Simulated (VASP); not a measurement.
# BP2 (Fd-3m) in VASP: relaxation of cell and atoms with PBE

Aim: the relaxation of cell and atoms of BP2 with PBE.

All numbers are computed with VASP 6.6.1; they aren't measurements. Logs are shortened: lines on timing, memory, paths and dates and some standing lists are left out, and cuts for length are marked.

### Step 1. The cell of the first run

The structure is cubic, space group Fd-3m (No. 227). The conventional cell has a = 6.949 Å, b = 6.949 Å, c = 6.949 Å, α = 90.00°, β = 90.00°, γ = 90.00°. Within 3.8 Å of B (site symmetry -43m) lie 12 P at 2.88 Å and 4 B at 3.01 Å. P (site symmetry -3m) has 6 P at 2.46 Å and 6 B at 2.88 Å within 3.2 Å.

The cell was generated, and may not be a known phase.

### Step 2. Relaxation of cell and atoms, PBE

The input, INCAR:

```
SYSTEM = BP2
ALGO     = Normal         ! electronic algorithm
EDIFF    = 1E-7           ! SCF threshold, eV
EDIFFG   = -0.08          ! ionic threshold
ENCUT    = 500            ! plane-wave cutoff, eV
GGA      = PE             ! functional
GGA_COMPAT= .FALSE.      
IBRION   = 2              ! ionic algorithm
ISIF     = 3              ! what is computed and relaxed
ISMEAR   = 0              ! smearing method
LASPH    = .TRUE.         ! aspherical terms in the spheres
LCHARG   = .FALSE.        ! write CHGCAR
LREAL    = .FALSE.        ! projectors in reciprocal space
LWAVE    = .FALSE.        ! write WAVECAR
NELM     = 120            ! most SCF steps
NELMIN   = 4            
NSW      = 36             ! ionic steps
PREC     = Accurate       ! precision mode
SIGMA    = 0.2            ! smearing width, eV
```

The input, KPOINTS:

```
k-points
0
G
  4 4 4
  0 0 0
```

The input, POSCAR:

```
BP2
1.0
    0.0000000000      3.4745934400      3.4745934400
    3.4745934400      0.0000000000      3.4745934400
    3.4745934400      3.4745934400      0.0000000000
B P
2 4
Direct
    0.0000000000      0.0000000000      0.0000000000
    0.2500000000      0.2500000000      0.2500000000
    0.6250000000      0.6250000000      0.6250000000
    0.1250000000      0.6250000000      0.6250000000
    0.6250000000      0.6250000000      0.1250000000
    0.6250000000      0.1250000000      0.6250000000
```

Potentials or basis: VASP PAW PBE potentials, release 64 (B, P).

On the command line:

```bash
cat potpaw_PBE.64/B/POTCAR potpaw_PBE.64/P/POTCAR > POTCAR
mpirun -np 1 vasp_std > vasp.out
```

OUTCAR:

```text
SYSTEM = BP2
   EDIFF = 1E-7
   EDIFFG = -0.08
   ENCUT = 500
   GGA = PE
   IBRION = 2
   ISIF = 3
   ISMEAR = 0
   LASPH = .TRUE.
   LREAL = .FALSE.
   NELM = 120
   NELMIN = 4
   NSW = 36
   PREC = Accurate

 ion  position               nearest neighbor table
   1  0.000  0.000  0.000-
   2  0.250  0.250  0.250-
   3  0.625  0.625  0.625-   4 2.46   5 2.46   6 2.46   5 2.46   6 2.46   4 2.46
   4  0.125  0.625  0.625-   3 2.46   5 2.46   6 2.46   3 2.46   5 2.46   6 2.46
   5  0.625  0.625  0.125-   3 2.46   3 2.46   4 2.46   6 2.46   6 2.46   4 2.46
   6  0.625  0.125  0.625-   3 2.46   5 2.46   3 2.46   4 2.46   5 2.46   4 2.46

  LATTYP: Found a face centered cubic cell.
 ALAT       =     6.9491868800

  Lattice vectors:

 A1 = (   0.0000000000,   3.4745934400,   3.4745934400)
 A2 = (   3.4745934400,   0.0000000000,   3.4745934400)
 A3 = (   3.4745934400,   3.4745934400,   0.0000000000)

Analysis of symmetry for initial positions (statically):
=====================================================================
 Subroutine PRICEL returns:
 Original cell was already a primitive cell.

 Routine SETGRP: Setting up the symmetry group for a
 face centered cubic supercell.

 Subroutine GETGRP returns: Found 48 space group operations
 (whereof 24 operations were pure point group operations)
 out of a pool of 48 trial point group operations.

The static configuration has the point symmetry T_d .
 The point group associated with its full space group is O_h .

Analysis of symmetry for dynamics (positions and initial velocities):
=====================================================================
 Subroutine PRICEL returns:
 Original cell was already a primitive cell.

 Routine SETGRP: Setting up the symmetry group for a
 face centered cubic supercell.

 Subroutine GETGRP returns: Found 48 space group operations
 (whereof 24 operations were pure point group operations)
 out of a pool of 48 trial point group operations.

The dynamic configuration has the point symmetry T_d .
 The point group associated with its full space group is O_h .

 Subroutine INISYM returns: Found 48 space group operations
 (whereof 24 operations are pure point group operations),
 and found     1 'primitive' translations

----------------------------------------------------------------------------------------

                                     Primitive cell

  volume of cell :      83.8961

  direct lattice vectors                    reciprocal lattice vectors
     0.000000000  3.474593440  3.474593440    -0.143901728  0.143901728  0.143901728
     3.474593440  0.000000000  3.474593440     0.143901728 -0.143901728  0.143901728
     3.474593440  3.474593440  0.000000000     0.143901728  0.143901728 -0.143901728

  length of vectors
     4.913817167  4.913817167  4.913817167     0.249245104  0.249245104  0.249245104

  position of ions in fractional coordinates (direct lattice)
     0.000000000  0.000000000  0.000000000
     0.250000000  0.250000000  0.250000000
     0.625000000  0.625000000  0.625000000
     0.125000000  0.625000000  0.625000000
     0.625000000  0.625000000  0.125000000
     0.625000000  0.125000000  0.625000000

  ion indices of the primitive-cell ions
   primitive index   ion index
                 1           1
                 2           2
                 3           3
                 4           4
                 5           5
                 6           6

----------------------------------------------------------------------------------------

[... 62 lines left out ...]
   PSTRESS=    0.0 pullay stress
   NELECT =      26.0000    total number of electrons
   NUPDOWN=      -1.0000    fix difference up-down
   EMIN   =  10.00;   EMAX   =-10.00  energy-range for DOS
   EFERMI =   0.00;   METHOD = LEGACY
   ISMEAR =     0;   SIGMA  =   0.20  broadening in eV -4-tet -1-fermi 0-gaus
   EFERMI_NEDOS =   21; number of points for ismear=-14 and -15
   IALGO  =     38    algorithm
   IMIX   =      4    mixing-type and parameters
     AMIX     =   0.40;   BMIX     =  1.00
     AMIX_MAG =   1.60;   BMIX_MAG =  1.00
  volume/ion in A,a.u.               =      13.98        94.36
  Fermi-wavevector in a.u.,A,eV,Ry     =   1.107861  2.093554 16.699193  1.227356
  Thomas-Fermi vector in A             =   2.244381
   LORBIT       =      0    0 simple, 1 ext, 2 COOP (PROOUT), +10 PAW based schemes
   GGA     = PE    functional components
   LHFCALC =     F    Hartree Fock is set to
   AEXX    =    0.0000 exact exchange contribution
   IVDW    =     0    specifies the selected vdW correction
   LEPSILON=     F    determine dielectric tensor
   LRPA    =     F    only Hartree local field effects (RPA)
 conjugate gradient relaxation of ions
 non-spin polarized calculation
 Gauss-broadening in eV      SIGMA  =   0.20
  energy-cutoff  :      500.00
  volume of cell :       83.90
 maximum number of plane-waves:      2148
   NGX = 17   NGY = 17   NGZ = 17

--------------------------------------- Ionic step        1  -------------------------------------------

 number of electron      25.9999998 magnetization

 Free energy of the ion-electron system (eV)
  ---------------------------------------------------
  ext. energy  EPLUGINS =         0.00000000
  ---------------------------------------------------
  free energy    TOTEN  =       -25.41964807 eV

  energy without entropy =      -25.37244669  energy(sigma->0) =      -25.39604738

------------------------ aborting loop because EDIFF is reached ----------------------------------------

  FORCE on cell =-STRESS in cart. coord.  units (eV):
  Direction    XX          YY          ZZ          XY          YZ          ZX
  --------------------------------------------------------------------------------------
  -------------------------------------------------------------------------------------
  Total       -2.1295961     -2.1295961     -2.1295961     -0.0000000     -0.0000000      0.0000000
  in kB      -40.6692196    -40.6692196    -40.6692196     -0.0000000     -0.0000000      0.0000000
  external PRESSURE =     -40.6692196 kB  Pullay stress =       0.0000000 kB

 VOLUME and BASIS-vectors are now :
 -----------------------------------------------------------------------------
  energy-cutoff  :      500.00
  volume of cell :       83.90
      direct lattice vectors                 reciprocal lattice vectors
     0.000000000  3.474593440  3.474593440    -0.143901728  0.143901728  0.143901728
     3.474593440  0.000000000  3.474593440     0.143901728 -0.143901728  0.143901728
     3.474593440  3.474593440  0.000000000     0.143901728  0.143901728 -0.143901728

 POSITION                                       TOTAL-FORCE (eV/Angst)
 -----------------------------------------------------------------------------------
      0.00000      0.00000      0.00000         0.000000      0.000000      0.000000
      1.73730      1.73730      1.73730        -0.000000     -0.000000     -0.000000
      4.34324      4.34324      4.34324         0.000000      0.000000     -0.000000
      4.34324      2.60595      2.60595         0.000000      0.000000     -0.000000
      2.60595      2.60595      4.34324         0.000000      0.000000     -0.000000
      2.60595      4.34324      2.60595         0.000000      0.000000     -0.000000
 -----------------------------------------------------------------------------------
    total drift:                                0.000000      0.000000      0.000000

  FREE ENERGIE OF THE ION-ELECTRON SYSTEM (eV)
  ---------------------------------------------------
  free  energy   TOTEN  =       -25.4196480742 eV

  energy  without entropy=      -25.3724466946  energy(sigma->0) =      -25.39604738

--------------------------------------- Ionic step        2  -------------------------------------------

 number of electron      25.9999999 magnetization

 Free energy of the ion-electron system (eV)
  ---------------------------------------------------
  ext. energy  EPLUGINS =         0.00000000
  ---------------------------------------------------
  free energy    TOTEN  =       -25.48502848 eV

  energy without entropy =      -25.46045625  energy(sigma->0) =      -25.47274237

 E-fermi :   7.8996     XC(G=0): -11.1557

 val. band max:        7.7467749165   @ k =  -0.2500   0.2500   0.0000
 cond. band min:       8.0900906573   @ k =  -0.2500   0.5000   0.2500
 fundamental gap:      0.3433157408
 Fermi energy:         7.8996117079

 k-point     1 :       0.0000    0.0000    0.0000
  band No.  band energies     occupation
      1      -8.4232      2.00000
      2      -1.5355      2.00000
      3      -0.1047      2.00000
      4      -0.1047      2.00000
      5      -0.1047      2.00000
      6       1.7871      2.00000
[... 137 lines left out ...]
      4      -2.4591      2.00000
      5       2.2093      2.00000
      6       2.2093      2.00000
[... 9 lines left out ...]
     16       9.3016      0.00000
     17      11.4921      0.00000

------------------------ aborting loop because EDIFF is reached ----------------------------------------

  FORCE on cell =-STRESS in cart. coord.  units (eV):
  Direction    XX          YY          ZZ          XY          YZ          ZX
  --------------------------------------------------------------------------------------
  -------------------------------------------------------------------------------------
  Total       -0.2941210     -0.2941210     -0.2941210      0.0000000      0.0000000      0.0000000
  in kB       -5.9155760     -5.9155760     -5.9155760      0.0000000      0.0000000      0.0000000
  external PRESSURE =      -5.9155760 kB  Pullay stress =       0.0000000 kB

 VOLUME and BASIS-vectors are now :
 -----------------------------------------------------------------------------
  energy-cutoff  :      500.00
  volume of cell :       79.66
      direct lattice vectors                 reciprocal lattice vectors
     0.000000000  3.415098343  3.415098343    -0.146408668  0.146408668  0.146408668
     3.415098343 -0.000000000  3.415098343     0.146408668 -0.146408668  0.146408668
     3.415098343  3.415098343  0.000000000     0.146408668  0.146408668 -0.146408668

 POSITION                                       TOTAL-FORCE (eV/Angst)
 -----------------------------------------------------------------------------------
      0.00000      0.00000      0.00000        -0.000000      0.000000     -0.000000
      1.70755      1.70755      1.70755         0.000000      0.000000      0.000000
      4.26887      4.26887      4.26887        -0.000000     -0.000000     -0.000000
      4.26887      2.56132      2.56132        -0.000000     -0.000000     -0.000000
      2.56132      2.56132      4.26887        -0.000000     -0.000000     -0.000000
      2.56132      4.26887      2.56132        -0.000000     -0.000000     -0.000000
 -----------------------------------------------------------------------------------
    total drift:                                0.000000      0.000000      0.000000

  FREE ENERGIE OF THE ION-ELECTRON SYSTEM (eV)
  ---------------------------------------------------
  free  energy   TOTEN  =       -25.4850284804 eV

  energy  without entropy=      -25.4604562543  energy(sigma->0) =      -25.47274237

 reached required accuracy - stopping structural energy minimisation
```

Run time: 25 s. Hardware: 1 thread of Intel Xeon 8481C, shared host; peak memory 0.2 GiB.

Results:

| Property | Result |
| --- | --- |
| Free energy | -25.4850 eV |
| Relaxed volume | 13.28 Å³/atom |
| Relaxed cell | a = 4.830 Å, b = 4.830 Å, c = 4.830 Å, α = 60.00°, β = 60.00°, γ = 60.00° |
| Space group after relaxing (to 0.1 Å) | Fd-3m (No. 227) |
| Energy gained by relaxing | 10.9 meV/atom |
| Ionic steps | 2 |
| Pressure after relaxing | -0.6 GPa |
| Band gap on the k mesh | zero (bands 13 and 14 overlap by 2.11 eV) |

Step by step:
| step | energy change (eV) | largest force (eV/Å) | pressure (GPa) | volume (Å³) |
| --- | --- | --- | --- | --- |
| 1 | 0.0000 | 0.0000 | -4.07 | 83.90 |
| 2 | -0.0654 | 0.0000 | -0.59 | 79.66 |

Final structure:
```cif
data_structure
_symmetry_space_group_name_H-M 'P 1'
_symmetry_Int_Tables_number 1
_cell_length_a 4.8297
_cell_length_b 4.8297
_cell_length_c 4.8297
_cell_angle_alpha 60.000
_cell_angle_beta 60.000
_cell_angle_gamma 60.000
_cell_volume 79.66
loop_
_atom_site_label
_atom_site_type_symbol
_atom_site_fract_x
_atom_site_fract_y
_atom_site_fract_z
_atom_site_occupancy
B1 B 0.00000 0.00000 0.00000 1
B2 B 0.25000 0.25000 0.25000 1
P1 P 0.62500 0.62500 0.62500 1
P2 P 0.12500 0.62500 0.62500 1
P3 P 0.62500 0.62500 0.12500 1
P4 P 0.62500 0.12500 0.62500 1
```

Caveat: the k points lie up to 0.40 Å⁻¹ apart in the final cell, too coarse for converged energies and pressures of a metal.

The gap in the log of VASP goes by the Fermi energy; the results here count the filled bands.